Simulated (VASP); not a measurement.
# Ta2C (C2) in VASP: single point with PBEsol

Aim: the single point of Ta2C with PBEsol.

Everything below comes from runs of VASP 6.6.1. Logs are shortened: lines on timing, memory, paths and dates and some standing lists are left out, and cuts for length are marked.

## 1. The cell of the first run

It takes space group C2 (No. 5, monoclinic). Conventional cell: a = 5.361 Å, b = 3.095 Å, c = 4.921 Å, α = 90.00°, β = 90.00°, γ = 90.00°. Within 2.6 Å of Ta (site symmetry 1) lie 3 C at 1.98 to 2.40 Å. C (site symmetry 2) has 6 Ta at 1.98 to 2.40 Å within 2.6 Å.

## 2. Single point, PBEsol (atom 3 (C) moved by (-0.300, +0.000) A along x and z)

The input, INCAR:

```
SYSTEM = Ta2C
ALGO = Normal
EDIFF = 1E-6
ENCUT = 600
GGA = PS
GGA_COMPAT = .False.
ISIF = 2
ISMEAR = 0
LASPH = .True.
LCHARG = .False.
LREAL = .False.
LWAVE = .False.
NBANDS = 20
NELM = 120
PREC = Accurate
SIGMA = 0.15
```

The input, KPOINTS:

```
k-points
0
Gamma
  18 18 10
  0 0 0
```

The input, POSCAR:

```
Ta2C
1.0
    3.0953007044      0.0000000000      0.0000000000
   -1.5476503522      2.6806090424      0.0000000000
    0.0000000000      0.0000000000      4.9210802796
Ta C
2 1
Direct
    0.3333333333      0.6666666667      0.2528761934
    0.6666666667      0.3333333333      0.7471238066
   -0.0969211164      0.0000000000      0.0000000000
```

Potentials or basis: VASP PAW PBE potentials, release 64 (Ta_pv, C).

Started as:

```sh
$ cat potpaw_PBE.64/Ta_pv/POTCAR potpaw_PBE.64/C/POTCAR > POTCAR
$ mpirun -np 1 vasp_std > vasp.out
```

OUTCAR:

```text
SYSTEM = Ta2C
   EDIFF = 1E-6
   ENCUT = 600
   GGA = PS
   ISIF = 2
   ISMEAR = 0
   LASPH = .True.
   LREAL = .False.
   NELM = 120
   PREC = Accurate

 ion  position               nearest neighbor table
   1  0.333  0.667  0.253-   3 1.98   3 2.20   3 2.40   2 3.02   2 3.02   2 3.02   2 3.06   2 3.06
                             2 3.06
   2  0.667  0.333  0.747-   3 1.98   3 2.20   3 2.40   1 3.02   1 3.02   1 3.02   1 3.06   1 3.06
                             1 3.06
   3  0.903  0.000  0.000-   2 1.98   1 1.98   1 2.20   2 2.20   1 2.40   2 2.40

  LATTYP: Found a hexagonal cell.
 ALAT       =     3.0953007044
 C/A-ratio  =     1.5898553160

  Lattice vectors:

 A1 = (   3.0953007044,   0.0000000000,   0.0000000000)
 A2 = (  -1.5476503522,   2.6806090424,   0.0000000000)
 A3 = (   0.0000000000,   0.0000000000,   4.9210802796)

Analysis of symmetry for initial positions (statically):
=====================================================================
 Subroutine PRICEL returns:
 Original cell was already a primitive cell.

 Routine SETGRP: Setting up the symmetry group for a
 hexagonal supercell.

 Subroutine GETGRP returns: Found  2 space group operations
 (whereof  2 operations were pure point group operations)
 out of a pool of 24 trial point group operations.

The static configuration has the point symmetry C_2 .

Analysis of symmetry for dynamics (positions and initial velocities):
=====================================================================
 Subroutine PRICEL returns:
 Original cell was already a primitive cell.

 Routine SETGRP: Setting up the symmetry group for a
 hexagonal supercell.

 Subroutine GETGRP returns: Found  2 space group operations
 (whereof  2 operations were pure point group operations)
 out of a pool of 24 trial point group operations.

The dynamic configuration has the point symmetry C_2 .

 Subroutine INISYM returns: Found  2 space group operations
 (whereof  2 operations are pure point group operations),
 and found     1 'primitive' translations

----------------------------------------------------------------------------------------

                                     Primitive cell

  volume of cell :      40.8316

  direct lattice vectors                    reciprocal lattice vectors
     3.095300704  0.000000000  0.000000000     0.323070388  0.186524776  0.000000000
    -1.547650352  2.680609042  0.000000000     0.000000000  0.373049551  0.000000000
     0.000000000  0.000000000  4.921080280     0.000000000  0.000000000  0.203207414

  length of vectors
     3.095300704  3.095300704  4.921080280     0.373049551  0.373049551  0.203207414

  position of ions in fractional coordinates (direct lattice)
     0.333333333  0.666666667  0.252876193
     0.666666667  0.333333333  0.747123807
     0.903078884  0.000000000  0.000000000

  ion indices of the primitive-cell ions
   primitive index   ion index
                 1           1
                 2           2
                 3           3

----------------------------------------------------------------------------------------

 KPOINTS: k-points

Automatic generation of k-mesh.
 Grid dimensions read from file:
 generate k-points for:   18   18   10

 Generating k-lattice:

  Cartesian coordinates                     Fractional coordinates (reciprocal lattice)
     0.017948355  0.010362488  0.000000000     0.055555556 -0.000000000  0.000000000
     0.000000000  0.020724975  0.000000000     0.000000000  0.055555556  0.000000000
     0.000000000  0.000000000  0.020320741     0.000000000  0.000000000  0.100000000

  Length of vectors
     0.020724975  0.020724975  0.020320741

  Shift w.r.t. Gamma in fractional coordinates (k-lattice)
     0.000000000  0.000000000  0.000000000

 Subroutine IBZKPT returns following result:
 ===========================================

 Found    866 irreducible k-points:

 Following reciprocal coordinates:
            Coordinates               Weight
  0.000000  0.000000  0.000000      1.000000
  0.055556  0.000000  0.000000      4.000000
  0.000000  0.055556  0.000000      2.000000
  0.111111  0.000000  0.000000      4.000000
  0.000000  0.111111  0.000000      2.000000
  0.166667  0.000000  0.000000      4.000000
[... 16 lines left out ...]
 -0.055556  0.166667  0.000000      4.000000
 -0.166667  0.111111  0.000000      4.000000
 [... further k-points ...]
   k-points           NKPTS =    866   k-points in BZ     NKDIM =    866   number of bands    NBANDS=     20
   number of dos      NEDOS =    301   number of ions     NIONS =      3
   total plane-waves  NPLWV =  31360
   dimension x,y,z NGX =    28 NGY =   28 NGZ =   40
   dimension x,y,z NGXF=    56 NGYF=   56 NGZF=   80
   ions per type =               2   1
   NGX,Y,Z   is equivalent  to a cutoff of  15.04, 15.04, 13.51 a.u.
   NGXF,Y,Z  is equivalent  to a cutoff of  30.08, 30.08, 27.03 a.u.
 SYSTEM =  Ta2C
   PREC   = accura    normal or accurate (medium, high low for compatibility)
   ISTART =      0    job   : 0-new  1-cont  2-samecut
   ICHARG =      2    charge: 1-file 2-atom 10-const
   ISPIN  =      1    spin polarized calculation?
   LNONCOLLINEAR =      F non collinear calculations
   LSORBIT =      F    spin-orbit coupling
   LASPH  =      T    aspherical Exc in radial PAW
   ENCUT  =  600.0 eV  44.10 Ry    6.64 a.u.   6.18  6.18  9.83*2*pi/ulx,y,z
   NELM   =    120;   NELMIN=  2; NELMDL= -5     # of ELM steps
   EDIFF  = 0.1E-05   stopping-criterion for ELM
   LREAL  =      F    real-space projection
   EDIFFG = 0.1E-04   stopping-criterion for IOM
   NSW    =      0    number of steps for IOM
   IBRION =     -1    ionic relax: 0-MD 1-quasi-New 2-CG
   NFREE  =      0    steps in history (QN), initial steepest desc. (CG)
   ISIF   =      2    stress and relaxation
   ISYM   =      2    0-nonsym 1-usesym 2-fastsym
   POTIM  = 0.5000    time-step for ionic-motion
   TEBEG  =    0.0;   TEEND  =   0.0 temperature during run
   PSTRESS=    0.0 pullay stress
   NELECT =      26.0000    total number of electrons
   NUPDOWN=      -1.0000    fix difference up-down
   EMIN   =  10.00;   EMAX   =-10.00  energy-range for DOS
   EFERMI =   0.00;   METHOD = LEGACY
   ISMEAR =     0;   SIGMA  =   0.15  broadening in eV -4-tet -1-fermi 0-gaus
   EFERMI_NEDOS =   21; number of points for ismear=-14 and -15
   IALGO  =     38    algorithm
   IMIX   =      4    mixing-type and parameters
     AMIX     =   0.40;   BMIX     =  1.00
     AMIX_MAG =   1.60;   BMIX_MAG =  1.00
  volume/ion in A,a.u.               =      13.61        91.85
  Fermi-wavevector in a.u.,A,eV,Ry     =   1.408425  2.661537 26.989342  1.983661
  Thomas-Fermi vector in A             =   2.530584
   LORBIT       =      0    0 simple, 1 ext, 2 COOP (PROOUT), +10 PAW based schemes
   GGA     = PS    functional components
   LHFCALC =     F    Hartree Fock is set to
   AEXX    =    0.0000 exact exchange contribution
   IVDW    =     0    specifies the selected vdW correction
   LEPSILON=     F    determine dielectric tensor
   LRPA    =     F    only Hartree local field effects (RPA)
 non-spin polarized calculation
 Gauss-broadening in eV      SIGMA  =   0.15
  energy-cutoff  :      600.00
  volume of cell :       40.83
 maximum number of plane-waves:      1387
 NGX is ok and might be reduce to    28
   NGX = 13   NGY = 13   NGZ = 19

 number of electron      26.0000001 magnetization

 Free energy of the ion-electron system (eV)
  ---------------------------------------------------
  ext. energy  EPLUGINS =         0.00000000
  ---------------------------------------------------
  free energy    TOTEN  =       -35.85808750 eV

  energy without entropy =      -35.85057507  energy(sigma->0) =      -35.85433129

 E-fermi :   6.4422     XC(G=0): -12.9235

 val. band max:        6.4415085033   @ k =   0.0000   0.1111   0.0000
 cond. band min:       6.4473465777   @ k =  -0.1111   0.5000   0.5000
 fundamental gap:      0.0058380744
 Fermi energy:         6.4421516769

 k-point     1 :       0.0000    0.0000    0.0000
  band No.  band energies     occupation
      1     -28.2925      2.00000
      2     -27.5794      2.00000
      3     -27.5659      2.00000
      4     -27.4399      2.00000
      5     -27.4303      2.00000
      6     -27.3514      2.00000
[... 12 lines left out ...]
     19      10.2231      0.00000
     20      12.8770      0.00000

 k-point     2 :       0.0556    0.0000    0.0000
  band No.  band energies     occupation
      1     -28.2838      2.00000
      2     -27.5973      2.00000
      3     -27.5740      2.00000
      4     -27.4571      2.00000
      5     -27.4342      2.00000
      6     -27.3550      2.00000
[... 12 lines left out ...]
     19      10.4402      0.00000
     20      12.9942      0.00000

 k-point     3 :       0.0000    0.0556    0.0000
  band No.  band energies     occupation
      1     -28.2837      2.00000
      2     -27.5942      2.00000
      3     -27.5769      2.00000
      4     -27.4514      2.00000
      5     -27.4404      2.00000
      6     -27.3552      2.00000
[... 12 lines left out ...]
     19      10.4870      0.00000
     20      12.9564      0.00000

 k-point     4 :       0.1111    0.0000    0.0000
  band No.  band energies     occupation
      1     -28.2583      2.00000
      2     -27.6517      2.00000
      3     -27.5941      2.00000
      4     -27.5095      2.00000
      5     -27.4416      2.00000
      6     -27.3658      2.00000
[... 429 lines left out ...]
 k-point    23 :      -0.0556    0.1667    0.0000
  band No.  band energies     occupation
      1     -28.2330      2.00000
      2     -27.6935      2.00000
      3     -27.6289      2.00000
      4     -27.5417      2.00000
      5     -27.4600      2.00000
      6     -27.3773      2.00000
[... 12 lines left out ...]
     19      11.5056      0.00000
     20      13.1757      0.00000

 k-point    24 :      -0.1667    0.1111    0.0000
  band No.  band energies     occupation
      1     -28.2339      2.00000
      2     -27.6951      2.00000
      3     -27.6348      2.00000
      4     -27.5392      2.00000
      5     -27.4520      2.00000
      6     -27.3767      2.00000
[... 12 lines left out ...]
     19      11.2714      0.00000
     20      13.4369      0.00000

 [... further k-points ...]

------------------------ aborting loop because EDIFF is reached ----------------------------------------

  FORCE on cell =-STRESS in cart. coord.  units (eV):
  Direction    XX          YY          ZZ          XY          YZ          ZX
  --------------------------------------------------------------------------------------
  -------------------------------------------------------------------------------------
  Total        2.6678091      1.1432550      2.6035752      0.0000000     -1.6699205      0.0000000
  in kB      104.6811691     44.8597574    102.1607178      0.0000000    -65.5253864      0.0000000
  external PRESSURE =      83.9005481 kB  Pullay stress =       0.0000000 kB

 VOLUME and BASIS-vectors are now :
 -----------------------------------------------------------------------------
  energy-cutoff  :      600.00
  volume of cell :       40.83
      direct lattice vectors                 reciprocal lattice vectors
     3.095300704  0.000000000  0.000000000     0.323070388  0.186524776  0.000000000
    -1.547650352  2.680609042  0.000000000     0.000000000  0.373049551  0.000000000
     0.000000000  0.000000000  4.921080280     0.000000000  0.000000000  0.203207414

 POSITION                                       TOTAL-FORCE (eV/Angst)
 -----------------------------------------------------------------------------------
     -0.00000      1.78707      1.24442        -2.802312     -0.738020      1.161137
      1.54765      0.89354      3.67666        -2.802312      0.738020     -1.161137
      2.79530      0.00000      0.00000         5.604624      0.000000      0.000000
 -----------------------------------------------------------------------------------
    total drift:                                0.000353     -0.000000      0.000000

  FREE ENERGIE OF THE ION-ELECTRON SYSTEM (eV)
  ---------------------------------------------------
  free  energy   TOTEN  =       -35.8580874979 eV

  energy  without entropy=      -35.8505750729  energy(sigma->0) =      -35.85433129
```

Wall time 13 min (1 thread of Oxide Virtual Turin-like, shared host); peak memory 0.79 GiB.

What came out:

| Property | Result |
| --- | --- |
| Free energy | -35.8581 eV |
| Pressure | 8.4 GPa |
| Largest force | 5.605 eV/Å |
| Band gap on the k mesh | zero (bands 13 and 14 overlap by 0.44 eV) |

Forces in eV/Å, atoms in the order of the input:
```
Ta  -2.802 -0.738  1.161
Ta  -2.802  0.738 -1.161
C    5.605  0.000  0.000
```

Stress tensor (GPa, compression positive):
```
10.47  0.00  0.00
 0.00  4.49 -6.55
 0.00 -6.55 10.22
```

Caveat: the cell differs from its parent crystal (atom 3 (C) moved by (-0.300, +0.000) A along x and z); the stress differs along the axes, from 4 to 10 GPa; the PAW data sets were made with another functional, which shifts forces and pressure a little; spin-orbit coupling is left out, which moves the levels of the heavy elements.
